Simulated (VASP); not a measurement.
# AlCo (P4mm) in VASP: notebook

The runs below take AlCo through single point, with PBE.

Program: VASP 6.6.1. These are calculated values, not measurements. Logs are shortened: lines on timing, memory, paths and dates and some standing lists are left out, and cuts for length are marked.

## (1) The cell of the first run

The structure is tetragonal, space group P4mm (No. 99). The conventional cell has a = 2.852 Å, b = 2.852 Å, c = 9.056 Å, α = 90.00°, β = 90.00°, γ = 90.00°. Al (site symmetry 4mm) has 8 Co at 2.47 Å and 6 Al at 2.85 to 3.35 Å within 3.4 Å. Al (site symmetry 4mm) has 8 Co at 2.47 Å and 6 Al at 2.85 Å within 3.3 Å. Al (site symmetry 4mm) has 8 Co at 2.47 to 2.79 Å and 6 Al at 2.85 to 3.35 Å within 3.4 Å. Co (site symmetry 4mm) has 8 Al at 2.47 to 2.79 Å and 6 Co at 2.85 to 3.35 Å within 3.4 Å. Within 3.3 Å of Co (site symmetry 4mm) lie 8 Al at 2.47 Å and 6 Co at 2.85 Å. Co (site symmetry 4mm) has 8 Al at 2.47 Å and 6 Co at 2.85 to 3.35 Å within 3.4 Å.

## (2) Single point, PBE (the distance across one plane changed)

File INCAR:

```
PREC = Accurate ; ENCUT = 520
EDIFF = 1E-6 ; ISMEAR = 0
SIGMA = 0.15 ; LREAL = F
LASPH = T ; NELM = 80
ALGO = Fast ; ISIF = 2
LWAVE = F ; LCHARG = F
GGA = PE ; NBANDS = 27
```

File KPOINTS:

```
Automatic mesh
0
Gamma
  21 21 7
```

File POSCAR:

```
AlCo
1.0
    0.0000000000     -2.8519024102      0.0000000000
    0.0000000000      0.0000000000     -2.8519024102
    9.0557072306      0.0000000000      0.0000000000
Al Co
3 3
Direct
    1.0000000000      1.0000000000      0.2361808038
    1.0000000000      1.0000000000      0.5511095374
    1.0000000000      1.0000000000      0.8660382710
    0.5000000000      0.5000000000      0.0787164370
    0.5000000000      0.5000000000      0.3936451706
    0.5000000000      0.5000000000      0.7085739042
```

Potentials or basis: VASP PAW PBE potentials, release 64 (Al, Co).

Command:

```
$ cat potpaw_PBE.64/Al/POTCAR potpaw_PBE.64/Co/POTCAR > POTCAR
$ mpirun -np 1 vasp_std > vasp.out
```

OUTCAR:

```text
PREC = Accurate
   ENCUT = 520
   EDIFF = 1E-6
   ISMEAR = 0
   LREAL = F
   LASPH = T
   NELM = 80
   ISIF = 2
   GGA = PE

 ion  position               nearest neighbor table
   1  0.000  0.000  0.236-   5 2.47   5 2.47   5 2.47   5 2.47   4 2.47   4 2.47   4 2.47   4 2.47
                             2 2.85   3 3.35
   2  0.000  0.000  0.551-   5 2.47   6 2.47   5 2.47   6 2.47   5 2.47   6 2.47   5 2.47   6 2.47
                             1 2.85   3 2.85
   3  0.000  0.000  0.866-   6 2.47   6 2.47   6 2.47   6 2.47   4 2.79   4 2.79   4 2.79   4 2.79
                             2 2.85   1 3.35
   4  0.500  0.500  0.079-   1 2.47   1 2.47   1 2.47   1 2.47   3 2.79   3 2.79   3 2.79   3 2.79
                             5 2.85
   5  0.500  0.500  0.394-   1 2.47   2 2.47   1 2.47   2 2.47   1 2.47   2 2.47   1 2.47   2 2.47
                             6 2.85   4 2.85
   6  0.500  0.500  0.709-   2 2.47   3 2.47   2 2.47   3 2.47   2 2.47   3 2.47   2 2.47   3 2.47
                             5 2.85

  LATTYP: Found a simple tetragonal cell.
 ALAT       =     2.8519024102
 C/A-ratio  =     3.1753215672

  Lattice vectors:

 A1 = (   0.0000000000,  -2.8519024102,   0.0000000000)
 A2 = (   0.0000000000,   0.0000000000,  -2.8519024102)
 A3 = (   9.0557072306,   0.0000000000,   0.0000000000)

Analysis of symmetry for initial positions (statically):
=====================================================================
 Subroutine PRICEL returns:
 Original cell was already a primitive cell.

 Routine SETGRP: Setting up the symmetry group for a
 simple tetragonal supercell.

 Subroutine GETGRP returns: Found  8 space group operations
 (whereof  8 operations were pure point group operations)
 out of a pool of 16 trial point group operations.

The static configuration has the point symmetry C_4v.

Analysis of symmetry for dynamics (positions and initial velocities):
=====================================================================
 Subroutine PRICEL returns:
 Original cell was already a primitive cell.

 Routine SETGRP: Setting up the symmetry group for a
 simple tetragonal supercell.

 Subroutine GETGRP returns: Found  8 space group operations
 (whereof  8 operations were pure point group operations)
 out of a pool of 16 trial point group operations.

The dynamic configuration has the point symmetry C_4v.

 Subroutine INISYM returns: Found  8 space group operations
 (whereof  8 operations are pure point group operations),
 and found     1 'primitive' translations

----------------------------------------------------------------------------------------

                                     Primitive cell

  volume of cell :      73.6532

  direct lattice vectors                    reciprocal lattice vectors
     0.000000000 -2.851902410  0.000000000     0.000000000 -0.350643134  0.000000000
     0.000000000  0.000000000 -2.851902410     0.000000000  0.000000000 -0.350643134
     9.055707231  0.000000000  0.000000000     0.110427598  0.000000000  0.000000000

  length of vectors
     2.851902410  2.851902410  9.055707231     0.350643134  0.350643134  0.110427598

  position of ions in fractional coordinates (direct lattice)
     0.000000000  0.000000000  0.236180804
     0.000000000  0.000000000  0.551109537
     0.000000000  0.000000000  0.866038271
     0.500000000  0.500000000  0.078716437
     0.500000000  0.500000000  0.393645171
     0.500000000  0.500000000  0.708573904

  ion indices of the primitive-cell ions
   primitive index   ion index
                 1           1
                 2           2
                 3           3
                 4           4
                 5           5
                 6           6

----------------------------------------------------------------------------------------

 KPOINTS: Automatic mesh

Automatic generation of k-mesh.
 Grid dimensions read from file:
 generate k-points for:   21   21    7

 Generating k-lattice:

  Cartesian coordinates                     Fractional coordinates (reciprocal lattice)
     0.000000000 -0.016697292  0.000000000     0.047619048  0.000000000  0.000000000
     0.000000000  0.000000000 -0.016697292     0.000000000  0.047619048  0.000000000
     0.015775371  0.000000000  0.000000000     0.000000000  0.000000000  0.142857143

  Length of vectors
     0.016697292  0.016697292  0.015775371

  Shift w.r.t. Gamma in fractional coordinates (k-lattice)
     0.000000000  0.000000000  0.000000000

 Subroutine IBZKPT returns following result:
 ===========================================

 Found    264 irreducible k-points:

 Following reciprocal coordinates:
            Coordinates               Weight
  0.000000  0.000000  0.000000      1.000000
  0.047619  0.000000  0.000000      4.000000
  0.095238  0.000000  0.000000      4.000000
  0.142857  0.000000  0.000000      4.000000
  0.190476  0.000000  0.000000      4.000000
  0.238095  0.000000  0.000000      4.000000
[... 16 lines left out ...]
  0.142857  0.095238  0.000000      8.000000
  0.190476  0.095238  0.000000      8.000000
 [... further k-points ...]
   k-points           NKPTS =    264   k-points in BZ     NKDIM =    264   number of bands    NBANDS=     27
   number of dos      NEDOS =    301   number of ions     NIONS =      6
   total plane-waves  NPLWV =  40320
   dimension x,y,z NGX =    24 NGY =   24 NGZ =   70
   dimension x,y,z NGXF=    48 NGYF=   48 NGZF=  140
   ions per type =               3   3
   NGX,Y,Z   is equivalent  to a cutoff of  13.99, 13.99, 12.85 a.u.
   NGXF,Y,Z  is equivalent  to a cutoff of  27.98, 27.98, 25.70 a.u.
 SYSTEM =  unknown system
   PREC   = accura    normal or accurate (medium, high low for compatibility)
   ISTART =      0    job   : 0-new  1-cont  2-samecut
   ICHARG =      2    charge: 1-file 2-atom 10-const
   ISPIN  =      1    spin polarized calculation?
   LNONCOLLINEAR =      F non collinear calculations
   LSORBIT =      F    spin-orbit coupling
   LASPH  =      T    aspherical Exc in radial PAW
   ENCUT  =  520.0 eV  38.22 Ry    6.18 a.u.   5.30  5.30 16.84*2*pi/ulx,y,z
   NELM   =     80;   NELMIN=  2; NELMDL= -5     # of ELM steps
   EDIFF  = 0.1E-05   stopping-criterion for ELM
   LREAL  =      F    real-space projection
   EDIFFG = 0.1E-04   stopping-criterion for IOM
   NSW    =      0    number of steps for IOM
   IBRION =     -1    ionic relax: 0-MD 1-quasi-New 2-CG
   NFREE  =      0    steps in history (QN), initial steepest desc. (CG)
   ISIF   =      2    stress and relaxation
   ISYM   =      2    0-nonsym 1-usesym 2-fastsym
   POTIM  = 0.5000    time-step for ionic-motion
   TEBEG  =    0.0;   TEEND  =   0.0 temperature during run
   PSTRESS=    0.0 pullay stress
   NELECT =      36.0000    total number of electrons
   NUPDOWN=      -1.0000    fix difference up-down
   EMIN   =  10.00;   EMAX   =-10.00  energy-range for DOS
   EFERMI =   0.00;   METHOD = LEGACY
   ISMEAR =     0;   SIGMA  =   0.15  broadening in eV -4-tet -1-fermi 0-gaus
   EFERMI_NEDOS =   21; number of points for ismear=-14 and -15
   IALGO  =     68    algorithm
   IMIX   =      4    mixing-type and parameters
     AMIX     =   0.40;   BMIX     =  1.00
     AMIX_MAG =   1.60;   BMIX_MAG =  1.00
  volume/ion in A,a.u.               =      12.28        82.84
  Fermi-wavevector in a.u.,A,eV,Ry     =   1.289571  2.436935 22.626382  1.662992
  Thomas-Fermi vector in A             =   2.421455
   LORBIT       =      0    0 simple, 1 ext, 2 COOP (PROOUT), +10 PAW based schemes
   GGA     = PE    functional components
   LHFCALC =     F    Hartree Fock is set to
   AEXX    =    0.0000 exact exchange contribution
   IVDW    =     0    specifies the selected vdW correction
   LEPSILON=     F    determine dielectric tensor
   LRPA    =     F    only Hartree local field effects (RPA)
 non-spin polarized calculation
 RMM-DIIS sequential band-by-band and
 Gauss-broadening in eV      SIGMA  =   0.15
  energy-cutoff  :      520.00
  volume of cell :       73.65
 maximum number of plane-waves:      2016
 NGX is ok and might be reduce to    24
   NGX = 11   NGY = 11   NGZ = 33

 number of electron      35.9999994 magnetization

 Free energy of the ion-electron system (eV)
  ---------------------------------------------------
  ext. energy  EPLUGINS =         0.00000000
  ---------------------------------------------------
  free energy    TOTEN  =       -35.41723261 eV

  energy without entropy =      -35.37862870  energy(sigma->0) =      -35.39793066

 E-fermi :   9.6896     XC(G=0): -11.9659

 val. band max:        9.6885042622   @ k =   0.4286   0.3333   0.1429
 cond. band min:       9.6905747611   @ k =   0.4762   0.4762   0.4286
 fundamental gap:      0.0020704988
 Fermi energy:         9.6896210882

 k-point     1 :       0.0000    0.0000    0.0000
  band No.  band energies     occupation
      1      -1.0071      2.00000
      2       0.6661      2.00000
      3       1.2710      2.00000
      4       5.2780      2.00000
      5       5.6997      2.00000
      6       6.9162      2.00000
[... 19 lines left out ...]
     26      18.0544      0.00000
     27      18.2428      0.00000

 k-point     2 :       0.0476    0.0000    0.0000
  band No.  band energies     occupation
      1      -0.9643      2.00000
      2       0.7063      2.00000
      3       1.3096      2.00000
      4       5.3078      2.00000
      5       5.7229      2.00000
      6       6.9172      2.00000
[... 19 lines left out ...]
     26      17.7786      0.00000
     27      18.1002      0.00000

 k-point     3 :       0.0952    0.0000    0.0000
  band No.  band energies     occupation
      1      -0.8362      2.00000
      2       0.8265      2.00000
      3       1.4247      2.00000
      4       5.3957      2.00000
      5       5.7907      2.00000
      6       6.9138      2.00000
[... 19 lines left out ...]
     26      17.8165      0.00000
     27      18.2576      0.00000

 k-point     4 :       0.1429    0.0000    0.0000
  band No.  band energies     occupation
      1      -0.6238      2.00000
      2       1.0251      2.00000
      3       1.6147      2.00000
      4       5.5379      2.00000
      5       5.8977      2.00000
      6       6.8859      2.00000
[... 19 lines left out ...]
     26      17.8321      0.00000
     27      18.5152      0.00000

 k-point     5 :       0.1905    0.0000    0.0000
  band No.  band energies     occupation
      1      -0.3287      2.00000
      2       1.2997      2.00000
      3       1.8768      2.00000
      4       5.7271      2.00000
      5       6.0335      2.00000
      6       6.8013      2.00000
[... 19 lines left out ...]
     26      17.8156      0.00000
     27      18.6249      0.00000

 k-point     6 :       0.2381    0.0000    0.0000
  band No.  band energies     occupation
      1       0.0465      2.00000
      2       1.6463      2.00000
      3       2.2063      2.00000
      4       5.9494      2.00000
      5       6.1791      2.00000
      6       6.6170      2.00000
[... 444 lines left out ...]
      1       2.9868      2.00000
      2       3.7434      2.00000
      3       4.0759      2.00000
      4       4.4167      2.00000
      5       5.1659      2.00000
      6       5.6659      2.00000
[... 19 lines left out ...]
     26      17.9320      0.00000
     27      19.1412      0.00000

 k-point    22 :       0.0952    0.0952    0.0000
  band No.  band energies     occupation
      1      -0.6663      2.00000
      2       0.9855      2.00000
      3       1.5771      2.00000
      4       5.5104      2.00000
      5       5.8805      2.00000
      6       6.9287      2.00000
[... 19 lines left out ...]
     26      16.9742      0.00000
     27      17.6078      0.00000

 k-point    23 :       0.1429    0.0952    0.0000
  band No.  band energies     occupation
      1      -0.4552      2.00000
      2       1.1824      2.00000
      3       1.7655      2.00000
      4       5.6487      2.00000
      5       5.9860      2.00000
      6       6.9206      2.00000
[... 19 lines left out ...]
     26      16.8921      0.00000
     27      17.4498      0.00000

 k-point    24 :       0.1905    0.0952    0.0000
  band No.  band energies     occupation
      1      -0.1621      2.00000
      2       1.4543      2.00000
      3       2.0250      2.00000
      4       5.8317      2.00000
      5       6.1199      2.00000
      6       6.8551      2.00000
[... 19 lines left out ...]
     26      17.0907      0.00000
     27      17.5857      0.00000

 [... further k-points ...]

------------------------ aborting loop because EDIFF is reached ----------------------------------------

  FORCE on cell =-STRESS in cart. coord.  units (eV):
  Direction    XX          YY          ZZ          XY          YZ          ZX
  --------------------------------------------------------------------------------------
  -------------------------------------------------------------------------------------
  Total       -3.4718890     -2.2047827     -2.2047827      0.0000000      0.0000000      0.0000000
  in kB      -75.5239548    -47.9606086    -47.9606086      0.0000000      0.0000000      0.0000000
  external PRESSURE =     -57.1483906 kB  Pullay stress =       0.0000000 kB

 VOLUME and BASIS-vectors are now :
 -----------------------------------------------------------------------------
  energy-cutoff  :      520.00
  volume of cell :       73.65
      direct lattice vectors                 reciprocal lattice vectors
     0.000000000 -2.851902410  0.000000000     0.000000000 -0.350643134  0.000000000
     0.000000000  0.000000000 -2.851902410     0.000000000  0.000000000 -0.350643134
     9.055707231  0.000000000  0.000000000     0.110427598  0.000000000  0.000000000

 POSITION                                       TOTAL-FORCE (eV/Angst)
 -----------------------------------------------------------------------------------
      2.13878      0.00000      0.00000        -0.626508     -0.000000     -0.000000
      4.99069      0.00000      0.00000        -0.092374     -0.000000     -0.000000
      7.84259      0.00000      0.00000         1.595468     -0.000000     -0.000000
      0.71283     -1.42595     -1.42595        -1.185774     -0.000000     -0.000000
      3.56474     -1.42595     -1.42595         0.056064      0.000000      0.000000
      6.41664     -1.42595     -1.42595         0.253123     -0.000000     -0.000000
 -----------------------------------------------------------------------------------
    total drift:                                0.000291     -0.000000      0.000000

  FREE ENERGIE OF THE ION-ELECTRON SYSTEM (eV)
  ---------------------------------------------------
  free  energy   TOTEN  =       -35.4172326140 eV

  energy  without entropy=      -35.3786287031  energy(sigma->0) =      -35.39793066
```

It took 6.6 min on 1 thread of AMD EPYC 9R45 (Zen 5), shared host; peak memory 0.49 GiB.

Results:

```
Free energy            : -35.4172 eV
Pressure               : -5.7 GPa
Largest force          : 1.595 eV/Å
Band gap on the k mesh : zero (bands 18 and 19 overlap by 0.93 eV)
```

Forces in eV/Å, atoms in the order of the input:
```
Al  -0.627  0.000  0.000
Al  -0.092  0.000  0.000
Al   1.595  0.000  0.000
Co  -1.186  0.000  0.000
Co   0.056  0.000  0.000
Co   0.253  0.000  0.000
```

Stress tensor (GPa, compression positive):
```
-7.55  0.00  0.00
 0.00 -4.80  0.00
 0.00  0.00 -4.80
```

Levels at points of the mesh, in eV from the Fermi level:
```csv
k point,band 15,band 16,band 17,band 18,band 19,band 20,band 21,band 22
"(0.00, 0.00, 0.00)",-0.67,-0.60,-0.60,-0.19,-0.16,0.71,4.85,6.34
```

Caveat: the cell differs from its parent crystal (the distance across one plane changed); the cell stands under tension; the run has no spin polarisation; forces of over 1 eV/Å act on the atoms, so gaps and moduli don't describe the material at rest. Spin polarisation is off, so any magnetic state and its effect on volume and gap are missing.

## (3) Single point, PBE (the distance across one plane changed)

File INCAR:

```
SYSTEM = AlCo
PREC = Accurate ; ENCUT = 520
EDIFF = 1E-7 ; ISMEAR = 0
SIGMA = 0.15 ; LREAL = .FALSE.
LASPH = .TRUE. ; NELM = 100
ALGO = Fast ; ISIF = 2
LWAVE = .FALSE. ; LCHARG = .FALSE.
GGA = PE ; NBANDS = 27
```

File KPOINTS:

```
Automatic mesh
0
G
  21 21 7
  0 0 0
```

File POSCAR:

```
AlCo
1.0
    0.0000000000     -2.8519024102      0.0000000000
    0.0000000000      0.0000000000     -2.8519024102
    9.3057072306      0.0000000000      0.0000000000
Al Co
3 3
Direct
    1.0000000000      1.0000000000      0.2298357513
    1.0000000000      1.0000000000      0.5363038509
    1.0000000000      1.0000000000      0.8427719504
    0.5000000000      0.5000000000      0.0766017015
    0.5000000000      0.5000000000      0.3830698011
    0.5000000000      0.5000000000      0.6895379006
```

Potentials or basis: VASP PAW PBE potentials, release 64 (Al, Co).

Command:

```
$ cat potpaw_PBE.64/Al/POTCAR potpaw_PBE.64/Co/POTCAR > POTCAR
$ mpirun -np 1 vasp_std > vasp.out
```

Run time: 7.4 min. Hardware: 1 thread of AMD EPYC 9R45 (Zen 5), shared host; peak memory 0.5 GiB.

It converged, with:

- Free energy: -34.9955 eV
- Pressure: -6.5 GPa
- Largest force: 1.668 eV/Å
- Band gap on the k mesh: zero (bands 18 and 19 overlap by 0.91 eV)

Forces in eV/Å, atoms in the order of the input:
```
Al  -0.700  0.000  0.000
Al  -0.135  0.000  0.000
Al   1.668  0.000  0.000
Co  -1.136  0.000  0.000
Co   0.079  0.000  0.000
Co   0.225  0.000  0.000
```

Stress tensor (GPa, compression positive):
```
-7.72  0.00  0.00
 0.00 -5.90  0.00
 0.00  0.00 -5.90
```

Levels at points of the mesh, in eV from the Fermi level:
```csv
k point,band 15,band 16,band 17,band 18,band 19,band 20,band 21,band 22
"(0.00, 0.00, 0.00)",-0.64,-0.47,-0.47,-0.44,-0.04,0.72,4.53,6.45
```

Caveat: the cell differs from its parent crystal (the distance across one plane changed); the cell stands under tension; the run has no spin polarisation; forces of over 1 eV/Å act on the atoms, so gaps and moduli don't describe the material at rest. Spin polarisation is off, so any magnetic state and its effect on volume and gap are missing.

(Continued in part 2 of 2.)
